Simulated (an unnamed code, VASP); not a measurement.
**CaF2 in VASP and in the unnamed code**

Contents of INCAR:

```
SYSTEM = CaF2
ALGO     = Normal         ! electronic algorithm
EDIFF    = 1E-6           ! SCF threshold, eV
ENCUT    = 600            ! plane-wave cutoff, eV
GGA      = PS             ! functional
GGA_COMPAT= .FALSE.      
ISIF     = 2              ! what is computed and relaxed
ISMEAR   = -1             ! smearing method
LASPH    = .TRUE.         ! aspherical terms in the spheres
LCHARG   = .TRUE.         ! write CHGCAR
LELF     = .TRUE.         ! ELF
LREAL    = .FALSE.        ! projectors in reciprocal space
LVHAR    = .TRUE.       
LWAVE    = .FALSE.        ! write WAVECAR
NBANDS   = 19             ! bands
NELM     = 120            ! most SCF steps
PREC     = Accurate       ! precision mode
SIGMA    = 0.02           ! smearing width, eV
```

File KPOINTS:

```
k-points
0
G
  8 8 8
  0 0 0
```

Contents of POSCAR:

```
CaF2
1.0
    3.7495730000      0.0000000000      0.0000000000
    0.0000000000      3.7495730000      0.0000000000
    0.0000000000      0.0000000000      3.0228940000
Ca F
1 2
Direct
    0.0000000000      0.0000000000      0.5000000000
    0.5000000000      0.0000000000      0.0000000000
    0.0000000000      0.5000000000      0.0000000000
```

File input.yaml:

```yaml
crystal:
  lattice:
    - [3.749573, 0.0, 0.0]
    - [0.0, 3.749573, 0.0]
    - [0.0, 0.0, 3.022894]
  atoms:
    - { symbol: Ca, position: [0.0, 0.0, 0.5] }
    - { symbol: F, position: [0.5, 0.0, 0.0] }
    - { symbol: F, position: [0.0, 0.5, 0.0] }
kpoints:
  mp_grid: { grid: [8, 8, 8] }
  band_path:
    path:
      - [[0.0, 0.0, 0.0], [0.0, 0.5, 0.0], [0.5, 0.5, 0.0], [0.0, 0.0, 0.0], [0.0, 0.0, 0.5], [0.0, 0.5, 0.5], [0.5, 0.5, 0.5], [0.0, 0.0, 0.5]]
      - [[0.0, 0.5, 0.0], [0.0, 0.5, 0.5]]
      - [[0.5, 0.5, 0.0], [0.5, 0.5, 0.5]]
    npoints: 10
hamiltonian:
  xc: pbesol
scf:
  occupations: { method: fermi_dirac, width: 0.02 }
  n_extra_bands: 4
output:
  forces: true
  stress: true
  eigenvalues: true
```

Alike in both runs: functional PBEsol; k mesh 8 × 8 × 8; occupations fermi-dirac, width 0.02 eV; no spin polarisation.

|  | VASP | unnamed code |
| --- | --- | --- |
| version | VASP 6.6.1 | unnamed code |
| potentials or method | VASP PAW PBE potentials, release 64 (Ca_sv, F) | unnamed-code PAW |
| plane-wave cutoff (eV) | 600 | 420 |
| valence electrons in the cell | 24 | 24 |
| task | single point | band structure |

|  | VASP | unnamed code | unnamed code less VASP |
| --- | --- | --- | --- |
| gap on the k mesh at the Fermi level (eV) | 5.03 | 5.04 | +0.012 |
| least direct gap on the mesh (eV) | 5.63 | 5.64 | +0.012 |
| pressure (GPa) | -3.7 | -3.9 | -0.14 |
| traceless stress, the component that is largest in VASP (GPa) | -0.16 | -0.27 | -0.117 |

VASP's potentials were made for PBE, not for PBEsol. With one functional, cell and mesh, what is left measures potentials, basis and numerics.

How long it took:

- unnamed code: 2.1 s of wall time on 2 threads of an AMD EPYC 7R13 (Zen 3), started by `dft run input.yaml --threads 2 --pin off --max-ram 29491MiB --backend cpu --events-out ev --progress --plain --runs-dir out`.

Each time is that of a single run on a host shared with other jobs, which can slow it. A run may also have computed things that aren't shown. The unnamed code was a development build.
